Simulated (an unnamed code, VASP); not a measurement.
Al2Cu: VASP beside the unnamed code

Contents of INCAR:

```
SYSTEM = Al2Cu
ALGO = Fast
EDIFF = 1E-7
ENCUT = 520
GGA = PE
ISIF = 2
ISMEAR = 0
LASPH = .True.
LCHARG = .True.
LELF = .True.
LREAL = .False.
LVHAR = .True.
LWAVE = .False.
NBANDS = 26
NELM = 80
PREC = Accurate
SIGMA = 0.15
```

KPOINTS

```
k-points
0
Gamma
  10 10 10
  0 0 0
```

The input POSCAR:

```
Al2Cu
1.0
   -2.9656500000      2.9656500000      2.5389500000
    2.9656500000     -2.9656500000      2.5389500000
    2.9656500000      2.9656500000     -2.5389500000
Al Cu
4 2
Direct
    0.1587211657      0.6587211657      0.8174423314
    0.6587211657      0.8412788343      0.5000000000
    0.8412788343      0.3412788343      0.1825576686
    0.3412788343      0.1587211657      0.5000000000
    0.7500000000      0.7500000000      0.0000000000
    0.2500000000      0.2500000000      0.0000000000
```

Input for the unnamed code:

```yaml
crystal:
  lattice:
    - [-2.96565, 2.96565, 2.53895]
    - [2.96565, -2.96565, 2.53895]
    - [2.96565, 2.96565, -2.53895]
  atoms:
    - { symbol: Al, position: [0.1587211657, 0.6587211657, 0.8174423314] }
    - { symbol: Al, position: [0.6587211657, 0.8412788343, 0.5] }
    - { symbol: Al, position: [0.8412788343, 0.3412788343, 0.1825576686] }
    - { symbol: Al, position: [0.3412788343, 0.1587211657, 0.5] }
    - { symbol: Cu, position: [0.75, 0.75, 0.0] }
    - { symbol: Cu, position: [0.25, 0.25, 0.0] }
basis:
  ecutwfc: 520.0
kpoints:
  mp_grid: { grid: [10, 10, 10] }
hamiltonian:
  xc: pbe
  pseudopotentials: { kind: paw, paw: { folder: soft_1 } }
scf:
  occupations: { method: gaussian, width: 0.15 }
output:
  forces: true
  stress: true
  eigenvalues: true
```

Alike in both runs: task single point; functional PBE; k mesh 10 × 10 × 10; occupations gaussian, width 0.15 eV; no spin polarisation.

|  | VASP | unnamed code |
| --- | --- | --- |
| version | VASP 6.6.1 | unnamed code |
| potentials or method | VASP PAW PBE potentials, release 64 (Al, Cu) | scalar-relativistic, plane waves, PAW |
| plane-wave cutoff (eV) | 520 | 520 |
| valence electrons in the cell | 34 | 50 |

```csv
,VASP,unnamed code,unnamed code less VASP
gap on the k mesh at the Fermi level (eV),none,none,-
pressure (GPa),0.6,0.5,-0.13
"traceless stress, the component that is largest in VASP (GPa)",-4.43,-4.49,-0.063
rms of the force components (eV/Å),0.077,0.079,+0.0019
```

Atom by atom the forces differ by 0.002 eV/Å (rms over components). A gap of «none» marks a metal or a gap that the smearing closes. VASP's potentials hold 34 valence electrons a cell and the unnamed code's 50, so a difference there can come from the potentials and not from the codes.

Time and hardware:

- unnamed code: 3.8 s of wall time on 4 threads of an Intel Xeon 6975P-C (Granite Rapids), started by `dft run input.yaml --threads 4 --pin off --max-ram 8192MiB --backend cpu --events-out ev --progress --plain --runs-dir out`.

Each run was timed once on a shared host, so it is rough. A time includes anything else that the run computed. The unnamed code was a development build.
